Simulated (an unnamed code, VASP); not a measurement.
## Two plane-wave programs on Mn

```
Mn
1.0
     2.63391    0.00000    0.00000
    -1.31695    2.28103    0.00000
     0.00000    0.00000    4.16912
Mn
2
Direct
  0.33333 0.66667 0.25000
  0.66667 0.33333 0.75000
```

Alike in both runs: task relaxation of cell and atoms; functional PBEsol; k mesh 12 × 12 × 6; occupations gaussian, width 0.1 eV; no spin polarisation.

|  | VASP | unnamed code |
| --- | --- | --- |
| version | VASP 6.6.1 | unnamed code |
| potentials or method | VASP PAW PBE potentials, release 64 (Mn_pv), cutoff 600 eV | scalar-relativistic, plane waves, PAW |
| valence electrons in the cell | 26 | 30 |

The unnamed code gave:

| Item | Value |
| --- | --- |
| gap on the k mesh at the Fermi level, each at its own relaxed structure (eV) | none |
| relaxed volume (Å³/atom) | 10.33 |
| relaxed cell length with the largest relative difference (Å) | 3.974 |

Q: Estimate VASP's values.

A: gap on the k mesh at the Fermi level, each at its own relaxed structure (eV): none; relaxed volume (Å³/atom): 10.31; relaxed cell length with the largest relative difference (Å): 3.968.

VASP's potentials were made for PBE, not for PBEsol. A gap of «none» marks a metal or a gap that the smearing closes. VASP's potentials hold 26 valence electrons a cell and the unnamed code's 30, so a difference there can come from the potentials and not from the codes.

Noted on VASP's run: the volume moved by over 15 %.

How long it took:

- unnamed code: 15 s of wall time on 1 thread of an Arm Neoverse V1, started by `dft run input.yaml --threads 1 --pin off --max-ram 2560MiB --backend cpu --events-out ev --progress --plain --runs-dir out`.

Each run was timed once on a host shared with other jobs, which can slow it. The unnamed code's time covers its whole relaxation, of 6 steps. The unnamed code was a development build.
